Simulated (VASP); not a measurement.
# MnSi (P2_13) in VASP: further runs

MnSi is run at these levels: PBE; tasks: relaxation of the atoms.

Program: VASP 6.6.1. These are calculated values, not measurements. Logs are shortened: lines on timing, memory, paths and dates and some standing lists are left out, and cuts for length are marked.

## 1. The cell of the first run

Symmetry: P2_13, No. 198, cubic system. The conventional cell has a = 4.557 Å, b = 4.557 Å, c = 4.557 Å, α = 90.00°, β = 90.00°, γ = 90.00°. Mn (site symmetry 3) has 7 Si at 2.30 to 2.55 Å and 6 Mn at 2.79 Å within 3.0 Å. Within 3.0 Å of Si (site symmetry 3) lie 7 Mn at 2.30 to 2.55 Å and 6 Si at 2.82 Å.

## 2. Relaxation of the atoms, PBE (11.83 Å³/atom)

Input file INCAR:

```
SYSTEM = MnSi
  PREC = Accurate
  ENCUT = 520
  EDIFF = 1E-7
  ISMEAR = 0
  SIGMA = 0.05
  LREAL = .False.
  LASPH = .True.
  NELM = 80
  ALGO = Fast
  ISIF = 2
  LWAVE = .False.
  LCHARG = .False.
  GGA = PE
  IBRION = 2
  NSW = 60
  EDIFFG = -0.01
```

Input file KPOINTS:

```
regular mesh
0
Gamma
  8 8 8
  0 0 0
```

Input file POSCAR:

```
MnSi
1.0
    4.5565203533      0.0000000000      0.0000000000
    0.0000000000      4.5565203533      0.0000000000
    0.0000000000      0.0000000000      4.5565203533
Mn Si
4 4
Direct
    0.1365363634      0.1365363634      0.1365363634
    0.3634636366      0.8634636366      0.6365363634
    0.6365363634      0.3634636366      0.8634636366
    0.8634636366      0.6365363634      0.3634636366
    0.8454164728      0.8454164728      0.8454164728
    0.6545835272      0.1545835272      0.3454164728
    0.3454164728      0.6545835272      0.1545835272
    0.1545835272      0.3454164728      0.6545835272
```

Potentials or basis: VASP PAW PBE potentials, release 64 (Mn_pv, Si).

Started as:

```bash
> cat potpaw_PBE.64/Mn_pv/POTCAR potpaw_PBE.64/Si/POTCAR > POTCAR
> mpirun -np 1 vasp_std > vasp.out
```

OUTCAR:

```text
SYSTEM = MnSi
   PREC = Accurate
   ENCUT = 520
   EDIFF = 1E-7
   ISMEAR = 0
   LREAL = .False.
   LASPH = .True.
   NELM = 80
   ISIF = 2
   GGA = PE
   IBRION = 2
   NSW = 60
   EDIFFG = -0.01

 ion  position               nearest neighbor table
   1  0.137  0.137  0.137-   5 2.30   6 2.39   7 2.39   8 2.39   7 2.55   8 2.55   6 2.55   3 2.79
                             4 2.79   2 2.79   2 2.79   4 2.79   3 2.79
   2  0.363  0.863  0.637-   6 2.30   5 2.39   7 2.39   8 2.39   7 2.55   8 2.55   5 2.55   1 2.79
                             1 2.79   3 2.79   3 2.79   4 2.79   4 2.79
   3  0.637  0.363  0.863-   7 2.30   6 2.39   5 2.39   8 2.39   8 2.55   6 2.55   5 2.55   1 2.79
                             4 2.79   2 2.79   2 2.79   4 2.79   1 2.79
   4  0.863  0.637  0.363-   8 2.30   6 2.39   7 2.39   5 2.39   6 2.55   5 2.55   7 2.55   1 2.79
                             3 2.79   2 2.79   1 2.79   2 2.79   3 2.79
   5  0.845  0.845  0.845-   1 2.30   2 2.39   3 2.39   4 2.39   3 2.55   4 2.55   2 2.55   6 2.82
                             6 2.82   8 2.82   7 2.82   8 2.82   7 2.82
   6  0.655  0.155  0.345-   2 2.30   1 2.39   3 2.39   4 2.39   3 2.55   4 2.55   1 2.55   5 2.82
                             5 2.82   8 2.82   7 2.82   7 2.82   8 2.82
   7  0.345  0.655  0.155-   3 2.30   2 2.39   1 2.39   4 2.39   4 2.55   2 2.55   1 2.55   8 2.82
                             8 2.82   5 2.82   6 2.82   6 2.82   5 2.82
   8  0.155  0.345  0.655-   4 2.30   2 2.39   3 2.39   1 2.39   2 2.55   1 2.55   3 2.55   7 2.82
                             7 2.82   5 2.82   5 2.82   6 2.82   6 2.82

  LATTYP: Found a simple cubic cell.
 ALAT       =     4.5565203533

  Lattice vectors:

 A1 = (   4.5565203533,   0.0000000000,   0.0000000000)
 A2 = (   0.0000000000,   4.5565203533,   0.0000000000)
 A3 = (   0.0000000000,   0.0000000000,   4.5565203533)

Analysis of symmetry for initial positions (statically):
=====================================================================
 Subroutine PRICEL returns:
 Original cell was already a primitive cell.

 Routine SETGRP: Setting up the symmetry group for a
 simple cubic supercell.

 Subroutine GETGRP returns: Found 12 space group operations
 (whereof  3 operations were pure point group operations)
 out of a pool of 48 trial point group operations.

The static configuration has the point symmetry C_3 .
 The point group associated with its full space group is T   .

Analysis of symmetry for dynamics (positions and initial velocities):
=====================================================================
 Subroutine PRICEL returns:
 Original cell was already a primitive cell.

 Routine SETGRP: Setting up the symmetry group for a
 simple cubic supercell.

 Subroutine GETGRP returns: Found 12 space group operations
 (whereof  3 operations were pure point group operations)
 out of a pool of 48 trial point group operations.

The dynamic configuration has the point symmetry C_3 .
 The point group associated with its full space group is T   .

 Subroutine INISYM returns: Found 12 space group operations
 (whereof  3 operations are pure point group operations),
 and found     1 'primitive' translations

----------------------------------------------------------------------------------------

                                     Primitive cell

  volume of cell :      94.6019

  direct lattice vectors                    reciprocal lattice vectors
     4.556520353  0.000000000  0.000000000     0.219465716  0.000000000  0.000000000
     0.000000000  4.556520353  0.000000000     0.000000000  0.219465716  0.000000000
     0.000000000  0.000000000  4.556520353     0.000000000  0.000000000  0.219465716

  length of vectors
     4.556520353  4.556520353  4.556520353     0.219465716  0.219465716  0.219465716

  position of ions in fractional coordinates (direct lattice)
     0.136536363  0.136536363  0.136536363
     0.363463637  0.863463637  0.636536363
     0.636536363  0.363463637  0.863463637
     0.863463637  0.636536363  0.363463637
     0.845416473  0.845416473  0.845416473
     0.654583527  0.154583527  0.345416473
     0.345416473  0.654583527  0.154583527
     0.154583527  0.345416473  0.654583527

  ion indices of the primitive-cell ions
   primitive index   ion index
                 1           1
                 2           2
                 3           3
                 4           4
                 5           5
                 6           6
                 7           7
                 8           8

----------------------------------------------------------------------------------------

 KPOINTS: regular mesh

Automatic generation of k-mesh.
 Grid dimensions read from file:
 generate k-points for:    8    8    8

 Generating k-lattice:

  Cartesian coordinates                     Fractional coordinates (reciprocal lattice)
     0.027433214  0.000000000  0.000000000     0.125000000  0.000000000  0.000000000
     0.000000000  0.027433214  0.000000000     0.000000000  0.125000000  0.000000000
     0.000000000  0.000000000  0.027433214     0.000000000  0.000000000  0.125000000

  Length of vectors
     0.027433214  0.027433214  0.027433214

  Shift w.r.t. Gamma in fractional coordinates (k-lattice)
     0.000000000  0.000000000  0.000000000

 Subroutine IBZKPT returns following result:
 ===========================================

 Found     45 irreducible k-points:

 Following reciprocal coordinates:
            Coordinates               Weight
  0.000000  0.000000  0.000000      1.000000
  0.125000  0.000000  0.000000      6.000000
  0.250000  0.000000  0.000000      6.000000
  0.375000  0.000000  0.000000      6.000000
  0.500000  0.000000  0.000000      3.000000
  0.125000  0.125000  0.000000     12.000000
[... 16 lines left out ...]
  0.250000  0.125000  0.125000     24.000000
  0.375000  0.125000  0.125000     24.000000
 [... further k-points ...]
   k-points           NKPTS =     45   k-points in BZ     NKDIM =     45   number of bands    NBANDS=     40
   number of dos      NEDOS =    301   number of ions     NIONS =      8
   total plane-waves  NPLWV =  46656
   dimension x,y,z NGX =    36 NGY =   36 NGZ =   36
   dimension x,y,z NGXF=    72 NGYF=   72 NGZF=   72
   ions per type =               4   4
   NGX,Y,Z   is equivalent  to a cutoff of  13.13, 13.13, 13.13 a.u.
   NGXF,Y,Z  is equivalent  to a cutoff of  26.27, 26.27, 26.27 a.u.
 SYSTEM =  MnSi
   PREC   = accura    normal or accurate (medium, high low for compatibility)
   ISTART =      0    job   : 0-new  1-cont  2-samecut
   ICHARG =      2    charge: 1-file 2-atom 10-const
   ISPIN  =      1    spin polarized calculation?
   LNONCOLLINEAR =      F non collinear calculations
   LSORBIT =      F    spin-orbit coupling
   LASPH  =      T    aspherical Exc in radial PAW
   ENCUT  =  520.0 eV  38.22 Ry    6.18 a.u.   8.47  8.47  8.47*2*pi/ulx,y,z
   NELM   =     80;   NELMIN=  2; NELMDL= -5     # of ELM steps
   EDIFF  = 0.1E-06   stopping-criterion for ELM
   LREAL  =      F    real-space projection
   EDIFFG = -.1E-01   stopping-criterion for IOM
   NSW    =     60    number of steps for IOM
   IBRION =      2    ionic relax: 0-MD 1-quasi-New 2-CG
   NFREE  =      1    steps in history (QN), initial steepest desc. (CG)
   ISIF   =      2    stress and relaxation
   ISYM   =      2    0-nonsym 1-usesym 2-fastsym
   POTIM  = 0.5000    time-step for ionic-motion
   TEBEG  =    0.0;   TEEND  =   0.0 temperature during run
   PSTRESS=    0.0 pullay stress
   NELECT =      68.0000    total number of electrons
   NUPDOWN=      -1.0000    fix difference up-down
   EMIN   =  10.00;   EMAX   =-10.00  energy-range for DOS
   EFERMI =   0.00;   METHOD = LEGACY
   ISMEAR =     0;   SIGMA  =   0.05  broadening in eV -4-tet -1-fermi 0-gaus
   EFERMI_NEDOS =   21; number of points for ismear=-14 and -15
   IALGO  =     68    algorithm
   IMIX   =      4    mixing-type and parameters
     AMIX     =   0.40;   BMIX     =  1.00
     AMIX_MAG =   1.60;   BMIX_MAG =  1.00
  volume/ion in A,a.u.               =      11.83        79.80
  Fermi-wavevector in a.u.,A,eV,Ry     =   1.466486  2.771256 29.260420  2.150580
  Thomas-Fermi vector in A             =   2.582217
   LORBIT       =      0    0 simple, 1 ext, 2 COOP (PROOUT), +10 PAW based schemes
   GGA     = PE    functional components
   LHFCALC =     F    Hartree Fock is set to
   AEXX    =    0.0000 exact exchange contribution
   IVDW    =     0    specifies the selected vdW correction
   LEPSILON=     F    determine dielectric tensor
   LRPA    =     F    only Hartree local field effects (RPA)
 conjugate gradient relaxation of ions
 non-spin polarized calculation
 RMM-DIIS sequential band-by-band and
 Gauss-broadening in eV      SIGMA  =   0.05
  energy-cutoff  :      520.00
  volume of cell :       94.60
 maximum number of plane-waves:      2564
 NGX is ok and might be reduce to    36
   NGX = 17   NGY = 17   NGZ = 17

--------------------------------------- Ionic step        1  -------------------------------------------

 number of electron      68.0000038 magnetization

 Free energy of the ion-electron system (eV)
  ---------------------------------------------------
  ext. energy  EPLUGINS =         0.00000000
  ---------------------------------------------------
  free energy    TOTEN  =       -61.11190063 eV

  energy without entropy =      -61.09897000  energy(sigma->0) =      -61.10543532

------------------------ aborting loop because EDIFF is reached ----------------------------------------

  FORCE on cell =-STRESS in cart. coord.  units (eV):
  Direction    XX          YY          ZZ          XY          YZ          ZX
  --------------------------------------------------------------------------------------
  -------------------------------------------------------------------------------------
  Total       -4.7205473     -4.7205473     -4.7205473     -0.0000000      0.0000000      0.0000000
  in kB      -79.9471509    -79.9471509    -79.9471509     -0.0000000      0.0000000      0.0000000
  external PRESSURE =     -79.9471509 kB  Pullay stress =       0.0000000 kB
[... 69 lines left out ...]
  energy  without entropy=      -61.0994829591  energy(sigma->0) =      -61.10594569

--------------------------------------- Ionic step        3  -------------------------------------------

 number of electron      68.0000018 magnetization

 Free energy of the ion-electron system (eV)
  ---------------------------------------------------
  ext. energy  EPLUGINS =         0.00000000
  ---------------------------------------------------
  free energy    TOTEN  =       -61.11248581 eV

  energy without entropy =      -61.09956297  energy(sigma->0) =      -61.10602439

 E-fermi :  10.6894     XC(G=0): -12.6968

 val. band max:       10.6893201545   @ k =   0.2500   0.0000   0.0000
 cond. band min:      10.7035254464   @ k =  -0.1250   0.3750   0.0000
 fundamental gap:      0.0142052919
 Fermi energy:        10.6894285577

 k-point     1 :       0.0000    0.0000    0.0000
  band No.  band energies     occupation
      1     -37.0755      2.00000
      2     -37.0755      2.00000
      3     -37.0755      2.00000
      4     -37.0333      2.00000
      5     -37.0333      2.00000
      6     -37.0333      2.00000
[... 1021 lines left out ...]
     39      12.6416      0.00000
     40      13.1408      0.00000

 [... further k-points ...]

------------------------ aborting loop because EDIFF is reached ----------------------------------------

  FORCE on cell =-STRESS in cart. coord.  units (eV):
  Direction    XX          YY          ZZ          XY          YZ          ZX
  --------------------------------------------------------------------------------------
  -------------------------------------------------------------------------------------
  Total       -4.6506774     -4.6506774     -4.6506774      0.0000000     -0.0000000      0.0000000
  in kB      -78.7638352    -78.7638352    -78.7638352      0.0000000     -0.0000000      0.0000000
  external PRESSURE =     -78.7638352 kB  Pullay stress =       0.0000000 kB
[... 23 lines left out ...]
  FREE ENERGIE OF THE ION-ELECTRON SYSTEM (eV)
  ---------------------------------------------------
  free  energy   TOTEN  =       -61.1124858131 eV

  energy  without entropy=      -61.0995629668  energy(sigma->0) =      -61.10602439

 reached required accuracy - stopping structural energy minimisation
```

Wall time 6.9 min (1 thread of Oxide Virtual Turin-like, shared host); peak memory 0.26 GiB.

What came out:

```yaml
Free_energy: -61.1125 eV
Energy_gained_by_relaxing: 0.1 meV/atom
Ionic_steps: 3
Pressure_after_relaxing: -7.9 GPa
Largest_force_after_relaxing: 0.007 eV/Å
Band_gap_on_the_k_mesh: zero (bands 34 and 35 overlap by 0.46 eV)
```

Forces on the atoms (eV/Å):
```
Mn   0.001  0.001  0.001
Mn  -0.001 -0.001  0.001
Mn   0.001 -0.001 -0.001
Mn  -0.001  0.001 -0.001
Si  -0.004 -0.004 -0.004
Si   0.004  0.004 -0.004
Si  -0.004  0.004  0.004
Si   0.004 -0.004  0.004
```

Step by step:
| step | energy change (eV) | largest force (eV/Å) | pressure (GPa) |
| --- | --- | --- | --- |
| 1 | 0.0000 | 0.0597 | -7.99 |
| 2 | -0.0005 | 0.0205 | -7.92 |
| 3 | -0.0006 | 0.0072 | -7.88 |

Final structure:
```xyz
8
Lattice="4.5565 0.0000 0.0000 0.0000 4.5565 0.0000 0.0000 0.0000 4.5565" Properties=species:S:1:pos:R:3 pbc="T T T"
Mn    0.6196    0.6196    0.6196
Mn    1.6587    3.9370    2.8978
Mn    2.8978    1.6587    3.9370
Mn    3.9370    2.8978    1.6587
Si    3.8514    3.8514    3.8514
Si    2.9833    0.7051    1.5732
Si    1.5732    2.9833    0.7051
Si    0.7051    1.5732    2.9833
```

Caveat: the run has no spin polarisation.

(Part 1 of 2 ends here.)
